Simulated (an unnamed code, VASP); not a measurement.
## One calculation of CdTe, two programs

```
Cd Te
1.0
     3.83115    0.00000    0.00000
    -1.91558    3.31788    0.00000
     0.00000    0.00000    3.72980
Cd Te
1 1
Direct
  0.00000 0.00000 0.00000
  0.66667 0.33333 0.50000
```

Change from the starting cell: species swapped into the WC type (P-6m2, No. 187).

Alike in both runs: task relaxation of cell and atoms; functional PBE; k mesh 6 × 6 × 6; occupations gaussian, width 0.1 eV; no spin polarisation.

|  | VASP | unnamed code |
| --- | --- | --- |
| version | VASP 6.6.1 | unnamed code |
| potentials or method | VASP PAW PBE potentials, release 64 (Cd, Te), cutoff 600 eV | scalar-relativistic, plane waves, PAW |
| valence electrons in the cell | 18 | 36 |

VASP gave:

| Quantity | Value |
| --- | --- |
| gap on the k mesh at the Fermi level, each at its own relaxed structure (eV) | none |
| relaxed volume (Å³/atom) | 30.09 |
| relaxed cell length with the largest relative difference (Å) | 4.338 |

**Question.** Which values does the unnamed code return?

**Answer.** gap on the k mesh at the Fermi level, each at its own relaxed structure (eV): none; relaxed volume (Å³/atom): 29.92; relaxed cell length with the largest relative difference (Å): 4.324.

A gap of «none» marks a metal or a gap that the smearing closes. VASP's potentials hold 18 valence electrons a cell and the unnamed code's 36, so a difference there can come from the potentials and not from the codes.

Spin-orbit coupling is off throughout. Noted on VASP's run: the volume moved by over 15 %.

Run times:

- unnamed code: 72 s of wall time on 1 thread of an Intel Xeon at 2.5 GHz (Skylake/Cascade Lake), started by `dft run input.yaml --threads 1 --pin off --max-ram 2560MiB --backend cpu --events-out ev --progress --plain --runs-dir out`.

Each time is that of a single run on a host shared with other jobs, which can slow it. The unnamed code's time covers its whole relaxation, of 9 steps. The unnamed code was a development build.
